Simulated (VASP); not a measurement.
# Al4BSbP2 in VASP: further runs, part 2 of 2

VASP 6.6.1. The steps go on from the part before.

## Step 3: Relaxation of cell and atoms, PBE

This run uses another cell than the first one, of 16.91 Å³/atom.

File INCAR:

```
SYSTEM = Al4BSbP2
PREC = Accurate
ENCUT = 500
EDIFF = 1E-7
ISMEAR = 0
SIGMA = 0.2
LREAL = .FALSE.
LASPH = .TRUE.
NELM = 120
ALGO = Normal
ISIF = 3
LWAVE = .FALSE.
LCHARG = .FALSE.
GGA = PE
IBRION = 2
NSW = 36
EDIFFG = -0.08
GGA_COMPAT = .FALSE.
NELMIN = 4
```

File KPOINTS:

```
Automatic mesh
0
G
  3 3 3
  0 0 0
```

File POSCAR:

```
Al4BSbP2
1.0
    5.1500000000      0.0000000000      0.0000000000
    0.0000000000      5.1500000000      0.0000000000
    0.0000000000      0.0000000000      5.1000000000
Al B Sb P
4 1 1 2
Direct
    0.5000000000      0.0000000000      0.0000000000
    0.5000000000      0.5000000000      0.5000000000
    0.0000000000      0.0000000000      0.5000000000
    0.0000000000      0.5000000000      0.0000000000
    0.0000000000      0.0000000000      0.0000000000
    0.5000000000      0.5000000000      0.0000000000
    0.5000000000      0.0000000000      0.5000000000
    0.0000000000      0.5000000000      0.5000000000
```

Potentials or basis: VASP PAW PBE potentials, release 64 (Al, B, Sb, P).

Started as:

```sh
> cat potpaw_PBE.64/Al/POTCAR potpaw_PBE.64/B/POTCAR potpaw_PBE.64/Sb/POTCAR potpaw_PBE.64/P/POTCAR > POTCAR
> mpirun -np 1 vasp_std > vasp.out
```

OUTCAR:

```text
SYSTEM = Al4BSbP2
   PREC = Accurate
   ENCUT = 500
   EDIFF = 1E-7
   ISMEAR = 0
   LREAL = .FALSE.
   LASPH = .TRUE.
   NELM = 120
   ISIF = 3
   GGA = PE
   IBRION = 2
   NSW = 36
   EDIFFG = -0.08
   NELMIN = 4

 ion  position               nearest neighbor table
   1  0.500  0.000  0.000-   7 2.55   7 2.55   5 2.58   6 2.58   6 2.58   5 2.58
   2  0.500  0.500  0.500-   6 2.55   6 2.55   8 2.58   7 2.58   7 2.58   8 2.58
   3  0.000  0.000  0.500-   5 2.55   5 2.55   8 2.58   7 2.58   8 2.58   7 2.58
   4  0.000  0.500  0.000-   8 2.55   8 2.55   5 2.58   6 2.58   5 2.58   6 2.58
   5  0.000  0.000  0.000-   3 2.55   3 2.55   4 2.58   1 2.58   4 2.58   1 2.58
   6  0.500  0.500  0.000-   2 2.55   2 2.55   4 2.58   1 2.58   1 2.58   4 2.58
   7  0.500  0.000  0.500-   1 2.55   1 2.55   3 2.58   2 2.58   2 2.58   3 2.58
   8  0.000  0.500  0.500-   4 2.55   4 2.55   2 2.58   3 2.58   3 2.58   2 2.58

  LATTYP: Found a simple tetragonal cell.
 ALAT       =     5.1500000000
 C/A-ratio  =     0.9902912621

  Lattice vectors:

 A1 = (   5.1500000000,   0.0000000000,   0.0000000000)
 A2 = (   0.0000000000,   5.1500000000,   0.0000000000)
 A3 = (   0.0000000000,   0.0000000000,   5.1000000000)

Analysis of symmetry for initial positions (statically):
=====================================================================
 Subroutine PRICEL returns:
 Original cell was already a primitive cell.
[... 156 lines left out ...]

 number of electron      30.0000000 magnetization

 Free energy of the ion-electron system (eV)
  ---------------------------------------------------
  ext. energy  EPLUGINS =         0.00000000
  ---------------------------------------------------
  free energy    TOTEN  =       -34.60154748 eV

  energy without entropy =      -34.54063603  energy(sigma->0) =      -34.57109175

------------------------ aborting loop because EDIFF is reached ----------------------------------------

  FORCE on cell =-STRESS in cart. coord.  units (eV):
  Direction    XX          YY          ZZ          XY          YZ          ZX
  --------------------------------------------------------------------------------------
  -------------------------------------------------------------------------------------
  Total        2.0731273      2.0731273      4.9407495      0.0000000      0.0000000      0.0000000
  in kB       24.5556780     24.5556780     58.5219492      0.0000000      0.0000000      0.0000000
  external PRESSURE =      35.8777684 kB  Pullay stress =       0.0000000 kB
[... 71 lines left out ...]
--------------------------------------- Ionic step        3  -------------------------------------------

 number of electron      30.0000005 magnetization

 Free energy of the ion-electron system (eV)
  ---------------------------------------------------
  ext. energy  EPLUGINS =         0.00000000
  ---------------------------------------------------
  free energy    TOTEN  =       -34.67457489 eV

  energy without entropy =      -34.61584072  energy(sigma->0) =      -34.64520780

 E-fermi :   6.9111     XC(G=0): -10.1520

 val. band max:        6.8965365904   @ k =   0.0000   0.0000   0.3333
 cond. band min:       7.4208375160   @ k =   0.3333   0.3333   0.3333
 fundamental gap:      0.5243009256
 Fermi energy:         6.9111190067

 k-point     1 :       0.0000    0.0000    0.0000
  band No.  band energies     occupation
      1      -5.6619      2.00000
      2      -2.7354      2.00000
      3      -2.4815      2.00000
      4       0.5578      2.00000
      5       1.2491      2.00000
      6       1.2988      2.00000
[... 162 lines left out ...]
  FREE ENERGIE OF THE ION-ELECTRON SYSTEM (eV)
  ---------------------------------------------------
  free  energy   TOTEN  =       -34.6745748883 eV

  energy  without entropy=      -34.6158407165  energy(sigma->0) =      -34.64520780

 reached required accuracy - stopping structural energy minimisation
```

Wall time 51 s (1 thread of Intel Xeon (Emerald Rapids), shared host); peak memory 0.26 GiB.

What came out:

```yaml
Free_energy: -34.6746 eV
Relaxed_volume: 17.62 Å³/atom
Relaxed_cell: a = 5.199 Å, b = 5.199 Å, c = 5.215 Å, α = 90.00°, β = 90.00°, γ = 90.00°
Space_group_after_relaxing_to_0.1_Å: P4/mmm (No. 123)
Energy_gained_by_relaxing: 9.1 meV/atom
Ionic_steps: 3
Pressure_after_relaxing: -0.2 GPa
Band_gap_on_the_k_mesh: zero (bands 15 and 16 overlap by 1.50 eV)
```

The path:
| step | energy change (eV) | largest force (eV/Å) | pressure (GPa) | volume (Å³) |
| --- | --- | --- | --- | --- |
| 1 | 0.0000 | 0.0000 | 3.59 | 135.26 |
| 2 | -0.0660 | 0.0000 | -1.26 | 142.80 |
| 3 | -0.0730 | 0.0000 | -0.18 | 140.93 |

Final structure:
```
Al B Sb P
1.0
     5.19859    0.00000    0.00000
     0.00000    5.19859    0.00000
     0.00000    0.00000    5.21467
Al B Sb P
4 1 1 2
Direct
  0.50000 0.00000 0.00000
  0.50000 0.50000 0.50000
  0.00000 0.00000 0.50000
  0.00000 0.50000 0.00000
  0.00000 0.00000 0.00000
  0.50000 0.50000 0.00000
  0.50000 0.00000 0.50000
  0.00000 0.50000 0.50000
```

Levels at points of the mesh, in eV from the Fermi level:
| k point | band 11 | band 12 | band 13 | band 14 | band 15 | band 16 | band 17 | band 18 | band 19 | band 20 |
| --- | --- | --- | --- | --- | --- | --- | --- | --- | --- | --- |
| (0.00, 0.00, 0.00) | -1.87 | -1.87 | -1.62 | -1.60 | -1.44 | -0.99 | 0.89 | 0.91 | 0.91 | 2.50 |

Caveat: the k points lie up to 0.40 Å⁻¹ apart in the final cell, too coarse for converged energies and pressures of a metal; spin-orbit coupling is left out, which moves the levels of the heavy elements.

## Step 4: Single point, PBE

This run uses another cell than the first one, of 22.45 Å³/atom.

File INCAR:

```
SYSTEM = Al4BSbP2
  PREC = Accurate
  ENCUT = 500
  EDIFF = 1E-6
  ISMEAR = 0
  SIGMA = 0.2
  LREAL = .FALSE.
  LASPH = .TRUE.
  NELM = 120
  ALGO = Normal
  ISIF = 2
  LWAVE = .FALSE.
  LCHARG = .TRUE.
  GGA = PE
  LELF = .TRUE.
  LVHAR = .TRUE.
  NBANDS = 25
  GGA_COMPAT = .FALSE.
```

KPOINTS is that of step 3.

File POSCAR:

```
Al4BSbP2
1.0
    6.5373095942      0.0000000000      0.0000000000
    0.0000000000      6.5373095942      0.0000000000
    0.0000000000      0.0000000000      4.2030419044
Al B Sb P
4 1 1 2
Direct
    0.2987916147      0.0000000000      0.9996235001
    0.7012083853      0.0000000000      0.9996235001
    0.0000000000      0.7012083853      0.0003764999
    0.0000000000      0.2987916147      0.0003764999
    0.5000000000      0.5000000000      0.0000000000
    0.0000000000      0.0000000000      0.5000000000
    0.0000000000      0.5000000000      0.5003798173
    0.5000000000      0.0000000000      0.4996201827
```

Potentials or basis: VASP PAW PBE potentials, release 64 (Al, B, Sb, P).

Started as:

```sh
> cat potpaw_PBE.64/Al/POTCAR potpaw_PBE.64/B/POTCAR potpaw_PBE.64/Sb/POTCAR potpaw_PBE.64/P/POTCAR > POTCAR
> mpirun -np 1 vasp_std > vasp.out
```

OUTCAR:

```text
SYSTEM = Al4BSbP2
   PREC = Accurate
   ENCUT = 500
   EDIFF = 1E-6
   ISMEAR = 0
   LREAL = .FALSE.
   LASPH = .TRUE.
   NELM = 120
   ISIF = 2
   GGA = PE

 ion  position               nearest neighbor table
   1  0.299  0.000  1.000-   8 2.48   8 2.48   2 2.63   3 2.76   4 2.76   6 2.87   6 2.87
   2  0.701  0.000  1.000-   8 2.48   8 2.48   1 2.63   3 2.76   4 2.76   6 2.87   6 2.87
   3  0.000  0.701  0.000-   7 2.48   7 2.48   4 2.63   1 2.76   2 2.76   6 2.87   6 2.87
   4  0.000  0.299  0.000-   7 2.48   7 2.48   3 2.63   1 2.76   2 2.76   6 2.87   6 2.87
   5  0.500  0.500  0.000-
   6  0.000  0.000  0.500-   1 2.87   2 2.87   3 2.87   4 2.87   3 2.87   4 2.87   1 2.87   2 2.87
                             7 3.27   8 3.27   7 3.27   8 3.27
   7  0.000  0.500  0.500-   3 2.48   4 2.48   3 2.48   4 2.48   6 3.27   6 3.27
   8  0.500  0.000  0.500-   1 2.48   2 2.48   1 2.48   2 2.48   6 3.27   6 3.27

  LATTYP: Found a simple tetragonal cell.
 ALAT       =     6.5373095942
 C/A-ratio  =     0.6429314451

  Lattice vectors:

 A1 = (   6.5373095942,   0.0000000000,   0.0000000000)
 A2 = (   0.0000000000,   6.5373095942,   0.0000000000)
 A3 = (   0.0000000000,   0.0000000000,   4.2030419044)

Analysis of symmetry for initial positions (statically):
=====================================================================
 Subroutine PRICEL returns:
 Original cell was already a primitive cell.

 Routine SETGRP: Setting up the symmetry group for a
 simple tetragonal supercell.

 Subroutine GETGRP returns: Found  8 space group operations
 (whereof  8 operations were pure point group operations)
 out of a pool of 16 trial point group operations.

The static configuration has the point symmetry D_2d.

Analysis of symmetry for dynamics (positions and initial velocities):
=====================================================================
 Subroutine PRICEL returns:
 Original cell was already a primitive cell.

 Routine SETGRP: Setting up the symmetry group for a
 simple tetragonal supercell.

 Subroutine GETGRP returns: Found  8 space group operations
 (whereof  8 operations were pure point group operations)
 out of a pool of 16 trial point group operations.

[... 121 lines left out ...]
   IVDW    =     0    specifies the selected vdW correction
   LEPSILON=     F    determine dielectric tensor
   LRPA    =     F    only Hartree local field effects (RPA)
 non-spin polarized calculation
 Gauss-broadening in eV      SIGMA  =   0.20
  energy-cutoff  :      500.00
  volume of cell :      179.62
 maximum number of plane-waves:      4579
 NGX is ok and might be reduce to    48

 number of electron      29.9999998 magnetization

 Free energy of the ion-electron system (eV)
  ---------------------------------------------------
  ext. energy  EPLUGINS =         0.00000000
  ---------------------------------------------------
  free energy    TOTEN  =       -30.13931278 eV

  energy without entropy =      -30.06338055  energy(sigma->0) =      -30.10134666

 E-fermi :   4.4757     XC(G=0):  -8.9794

 val. band max:        4.4046686597   @ k =   0.3333   0.3333   0.3333
 cond. band min:       4.5721517995   @ k =   0.3333   0.0000   0.0000
 fundamental gap:      0.1674831398
 Fermi energy:         4.4757154160

 k-point     1 :       0.0000    0.0000    0.0000
  band No.  band energies     occupation
      1      -7.5777      2.00000
      2      -6.2344      2.00000
      3      -4.7287      2.00000
      4      -1.7700      2.00000
      5      -1.7700      2.00000
      6      -0.8136      2.00000
[... 157 lines left out ...]
     24       8.5089      0.00000
     25       8.5577      0.00000

------------------------ aborting loop because EDIFF is reached ----------------------------------------

  FORCE on cell =-STRESS in cart. coord.  units (eV):
  Direction    XX          YY          ZZ          XY          YZ          ZX
  --------------------------------------------------------------------------------------
  -------------------------------------------------------------------------------------
  Total        0.5436631      0.5436631     -0.0868714      0.0000000      0.0000000      0.0000000
  in kB        4.8492951      4.8492951     -0.7748637      0.0000000      0.0000000      0.0000000
  external PRESSURE =       2.9745755 kB  Pullay stress =       0.0000000 kB

 VOLUME and BASIS-vectors are now :
 -----------------------------------------------------------------------------
  energy-cutoff  :      500.00
  volume of cell :      179.62
      direct lattice vectors                 reciprocal lattice vectors
     6.537309594  0.000000000  0.000000000     0.152968126  0.000000000  0.000000000
     0.000000000  6.537309594  0.000000000     0.000000000  0.152968126  0.000000000
     0.000000000  0.000000000  4.203041904     0.000000000  0.000000000  0.237922919

 POSITION                                       TOTAL-FORCE (eV/Angst)
 -----------------------------------------------------------------------------------
      1.95329      0.00000      4.20146         0.038431     -0.000000      0.001757
      4.58402      0.00000      4.20146        -0.038431     -0.000000      0.001757
      0.00000      4.58402      0.00158         0.000000     -0.038431     -0.001757
      0.00000      1.95329      0.00158         0.000000      0.038431     -0.001757
      3.26865      3.26865      0.00000         0.000000     -0.000000      0.000000
      0.00000      0.00000      2.10152         0.000000     -0.000000      0.000000
      0.00000      3.26865      2.10312         0.000000     -0.000000     -0.002026
      3.26865      0.00000      2.09992        -0.000000     -0.000000      0.002026
 -----------------------------------------------------------------------------------
    total drift:                                0.000000      0.000000      0.000000

  FREE ENERGIE OF THE ION-ELECTRON SYSTEM (eV)
  ---------------------------------------------------
  free  energy   TOTEN  =       -30.1393127771 eV

  energy  without entropy=      -30.0633805507  energy(sigma->0) =      -30.10134666
```

OSZICAR:

```text
N       E                     dE             d eps       ncg     rms          rms(c)
DAV:   1     0.804197666173E+02    0.80420E+02   -0.10685E+04   300   0.942E+02
DAV:   2    -0.233223325570E+02   -0.10374E+03   -0.96082E+02   388   0.142E+02
DAV:   3    -0.310504028415E+02   -0.77281E+01   -0.75260E+01   408   0.373E+01
DAV:   4    -0.312378285765E+02   -0.18743E+00   -0.18691E+00   358   0.666E+00
DAV:   5    -0.312428800439E+02   -0.50515E-02   -0.50506E-02   439   0.118E+00    0.715E+00
DAV:   6    -0.301715029343E+02    0.10714E+01   -0.21428E+00   373   0.543E+00    0.377E+00
DAV:   7    -0.301559064594E+02    0.15596E-01   -0.40703E-01   331   0.248E+00    0.240E+00
DAV:   8    -0.301399197164E+02    0.15987E-01   -0.63862E-02   390   0.103E+00    0.266E-01
DAV:   9    -0.301390828400E+02    0.83688E-03   -0.65623E-03   391   0.394E-01    0.143E-01
DAV:  10    -0.301392117052E+02   -0.12887E-03   -0.13068E-03   350   0.142E-01    0.917E-02
DAV:  11    -0.301392931225E+02   -0.81417E-04   -0.20105E-04   342   0.677E-02    0.224E-02
DAV:  12    -0.301393085097E+02   -0.15387E-04   -0.44723E-05   342   0.352E-02    0.138E-02
DAV:  13    -0.301393115582E+02   -0.30485E-05   -0.77058E-06   342   0.120E-02    0.440E-03
DAV:  14    -0.301393126580E+02   -0.10998E-05   -0.19228E-06   284   0.589E-03    0.223E-03
DAV:  15    -0.301393127771E+02   -0.11909E-06   -0.29031E-07   170   0.247E-03
   1 F= -.30139313E+02 E0= -.30101347E+02  d E =-.759322E-01
```

stdout:

```text
POSCAR found type information on POSCAR AlB SbP
 POSCAR found :  4 types and       8 ions
 scaLAPACK will be used
 LDA part: xc-table for (Slater+PW92), standard interpolation
 POSCAR, INCAR and KPOINTS ok, starting setup
 FFT: planning ... GRIDC
 FFT: planning ... GRID_SOFT
 FFT: planning ... GRID
 WAVECAR not read
 entering main loop
```

Wall time 30 s (1 thread of Intel Xeon 8481C, shared host); peak memory 0.26 GiB.

Results:

```
Free energy            : -30.1393 eV
Pressure               : 0.3 GPa
Largest force          : 0.038 eV/Å
Band gap on the k mesh : zero (bands 15 and 16 overlap by 1.01 eV)
```

Forces on the atoms (eV/Å):
```
Al   0.038  0.000  0.002
Al  -0.038  0.000  0.002
Al   0.000 -0.038 -0.002
Al   0.000  0.038 -0.002
B    0.000  0.000  0.000
Sb   0.000  0.000  0.000
P    0.000  0.000 -0.002
P    0.000  0.000  0.002
```

Stress tensor (GPa, compression positive):
```
 0.48  0.00  0.00
 0.00  0.48  0.00
 0.00  0.00 -0.08
```

Caveat: the k points lie up to 0.50 Å⁻¹ apart, too coarse for converged energies and pressures of a metal; spin-orbit coupling is left out, which moves the levels of the heavy elements.

## Step 5: Single point, PBE

This run uses another cell than the first one, of 17.52 Å³/atom.

File INCAR:

```
SYSTEM = Al4BSbP2
PREC = Accurate
ENCUT = 500
EDIFF = 1E-6
ISMEAR = 0
SIGMA = 0.2
LREAL = .FALSE.
LASPH = .TRUE.
NELM = 120
ALGO = Normal
ISIF = 2
LWAVE = .FALSE.
LCHARG = .FALSE.
GGA = PE
NBANDS = 25
GGA_COMPAT = .FALSE.
```

File KPOINTS:

```
regular mesh
0
G
  4 4 2
  0 0 0
```

File POSCAR:

```
Al4BSbP2
1.0
    3.9030279097      0.0000000000      0.0000000000
    0.0000000000      3.9030279097      0.0000000000
    0.0000000000      0.0000000000      9.1990369629
Al B Sb P
4 1 1 2
Direct
    0.5000000000      0.0000000000      0.1433535320
    0.0000000000      0.5000000000      0.1433535320
    0.0000000000      0.5000000000      0.8566464680
    0.5000000000      0.0000000000      0.8566464680
    0.0000000000      0.0000000000      0.0000000000
    0.0000000000      0.0000000000      0.5000000000
    0.5000000000      0.5000000000      0.7007107658
    0.5000000000      0.5000000000      0.2992892342
```

Started as:

```sh
> cat potpaw_PBE.64/Al/POTCAR potpaw_PBE.64/B/POTCAR potpaw_PBE.64/Sb/POTCAR potpaw_PBE.64/P/POTCAR > POTCAR
> mpirun -np 1 vasp_std > vasp.out
```

Wall time 34 s (1 thread of Intel Xeon 8481C, shared host); peak memory 0.24 GiB.

Results (log left out):

| Item | Value |
| --- | --- |
| Free energy | -36.0004 eV |
| Pressure | -0.1 GPa |
| Largest force | 0.049 eV/Å |
| Band gap on the k mesh | zero (bands 15 and 16 overlap by 2.69 eV) |

Forces in eV/Å, atoms in the order of the input:
```
Al   0.000  0.000  0.003
Al   0.000  0.000  0.003
Al   0.000  0.000 -0.003
Al   0.000  0.000 -0.003
B    0.000  0.000  0.000
Sb   0.000  0.000  0.000
P    0.000  0.000 -0.049
P    0.000  0.000  0.049
```

Stress tensor (GPa, compression positive):
```
-0.13  0.00  0.00
 0.00 -0.13  0.00
 0.00  0.00  0.05
```

Levels at points of the mesh, in eV from the Fermi level:
```tsv
k point	band 12	band 13	band 14	band 15	band 16	band 17	band 18	band 19
(0.00, 0.00, 0.00)	-1.92	-1.92	-1.38	-0.88	0.64	0.85	1.45	1.45
(0.50, 0.00, 0.00)	-2.53	-2.46	0.43	0.55	0.67	1.12	1.22	1.47
(0.50, 0.50, 0.00)	-4.74	-2.90	-0.98	-0.98	-0.81	-0.23	0.53	0.99
(0.00, 0.00, 0.50)	-1.51	-1.46	-1.37	-1.00	0.55	0.65	0.84	0.84
(0.50, 0.00, 0.50)	-2.08	-2.04	-0.74	-0.09	0.82	1.12	1.51	2.44
(0.50, 0.50, 0.50)	-4.08	-3.95	-2.08	-2.08	-1.89	0.86	2.80	2.80
```

Caveat: the k points lie up to 0.40 Å⁻¹ apart, too coarse for converged energies and pressures of a metal; spin-orbit coupling is left out, which moves the levels of the heavy elements.

## Step 6: Overview

```csv
task,cell,k mesh,gap on the mesh (eV),pressure (GPa),largest force (eV/Å)
single point,"a = 5.197, b = 5.197, c = 5.206 Å, 8 atoms, atomic positions A",3 × 3 × 3,none,0.0,-
relaxation of cell and atoms,"relaxed from a = 5.150, b = 5.150, c = 5.100 Å, 8 atoms, atomic positions A",3 × 3 × 3,none,-0.2,-
single point,"a = 6.537, b = 6.537, c = 4.203 Å, 8 atoms, atomic positions B",3 × 3 × 3,none,0.3,0.04
single point,"a = 3.903, b = 3.903, c = 9.199 Å, 8 atoms, atomic positions C",4 × 4 × 2,none,-0.1,0.05
```

Alike in all rows: level PBE; potentials or basis VASP PAW PBE potentials, release 64 (Al, B, Sb, P); no spin polarisation; cutoff (eV) 500; smearing gaussian 0.2 eV.

Caveats: all runs use coarse meshes; spin-orbit coupling is left out, which moves the levels of the heavy elements.

Total energies depend on the potentials used, so only differences within one code and one set of settings carry meaning.

The gap in the log of VASP goes by the Fermi energy; the results here count the filled bands.